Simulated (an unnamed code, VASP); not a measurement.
## Li3GeN: VASP beside the unnamed code

File INCAR:

```
SYSTEM = Li3GeN
PREC     = Accurate       ! precision mode
ENCUT    = 600            ! plane-wave cutoff, eV
EDIFF    = 1E-6           ! SCF threshold, eV
ISMEAR   = 0              ! smearing method
SIGMA    = 0.2            ! smearing width, eV
LREAL    = .False.        ! projectors in reciprocal space
LASPH    = .True.         ! aspherical terms in the spheres
NELM     = 60             ! most SCF steps
ALGO     = Normal         ! electronic algorithm
ISIF     = 3              ! what is computed and relaxed
LWAVE    = .False.        ! write WAVECAR
LCHARG   = .False.        ! write CHGCAR
GGA      = PE             ! functional
IBRION   = 2              ! ionic algorithm
NSW      = 36             ! ionic steps
EDIFFG   = -0.08          ! ionic threshold
```

The input KPOINTS:

```
regular mesh
0
Gamma
  5 5 5
  0 0 0
```

Contents of POSCAR:

```
Li3GeN
1.0
    1.7500000000      1.0103629700      5.7000000000
   -1.7500000000      1.0103629700      5.7000000000
    0.0000000000     -2.0207259400      5.7000000000
Li Ge N
3 1 1
Direct
    0.6270000000      0.6270000000      0.6270000000
    0.3830000000      0.3830000000      0.3830000000
    0.1530000000      0.1530000000      0.1530000000
    0.8950000000      0.8950000000      0.8950000000
    0.0000000000      0.0000000000      0.0000000000
```

Input for the unnamed code:

```yaml
crystal:
  lattice:
    - [1.75, 1.01036297, 5.7]
    - [-1.75, 1.01036297, 5.7]
    - [0.0, -2.02072594, 5.7]
  atoms:
    - { symbol: Li, position: [0.627, 0.627, 0.627] }
    - { symbol: Li, position: [0.383, 0.383, 0.383] }
    - { symbol: Li, position: [0.153, 0.153, 0.153] }
    - { symbol: Ge, position: [0.895, 0.895, 0.895] }
    - { symbol: "N", position: [0.0, 0.0, 0.0] }
basis:
  ecutwfc: 420
kpoints:
  mp_grid: { grid: [5, 5, 5] }
hamiltonian:
  xc: pbe
scf:
  occupations: { method: gaussian, width: 0.2 }
  lower_state_search: "off"
output:
  forces: true
  stress: true
  eigenvalues: true
relax:
  adjacent_minimum: "off"
  f_tol: 0.08
  max_steps: 16
  cell: { stress_tol: 0.8 }
```

Alike in both runs: task relaxation of cell and atoms; functional PBE; k mesh 5 × 5 × 5; occupations gaussian, width 0.2 eV; no spin polarisation.

|  | VASP | unnamed code |
| --- | --- | --- |
| version | VASP 6.6.1 | unnamed code |
| potentials or method | VASP PAW PBE potentials, release 64 (Li_sv, Ge_d, N) | scalar-relativistic, plane waves, PAW |
| plane-wave cutoff (eV) | 600 | 420 |
| valence electrons in the cell | 28 | 28 |

VASP gave:

- gap on the k mesh at the Fermi level, each at its own relaxed structure (eV): none
- relaxed volume (Å³/atom): 12.51
- relaxed length of the cell vector where the two differ most in proportion (Å): 5.727

Task: What did the unnamed code give for the same quantities?

Result: gap on the k mesh at the Fermi level, each at its own relaxed structure (eV): none; relaxed volume (Å³/atom): 12.57; relaxed length of the cell vector where the two differ most in proportion (Å): 5.750.

A gap of «none» marks a metal or a gap that the smearing closes.

The k mesh is coarse, so the values compare programs but aren't converged. Noted on VASP's run: the cutoff is under 1.25 times that of the potentials, so the pressure is a little rough.

Run times:

|  | VASP | unnamed code |
| --- | --- | --- |
| wall time | not given | 13 s |
| run on | 1 core | 1 thread |
| processor | Intel Xeon 6975P-C (Granite Rapids) | Intel Xeon 6975P-C (Granite Rapids) |
| launch command | `mpirun -np 1 vasp_std > vasp.out` | `dft run input.yaml --threads 1 --pin off --max-ram 2560MiB --backend cpu --events-out ev --progress --plain --runs-dir out` |

Each time is that of a single run on a host shared with other jobs, which can slow it. The unnamed code's time covers its whole relaxation, of 6 steps. The unnamed code was a development build. These times show the scale of the cost.
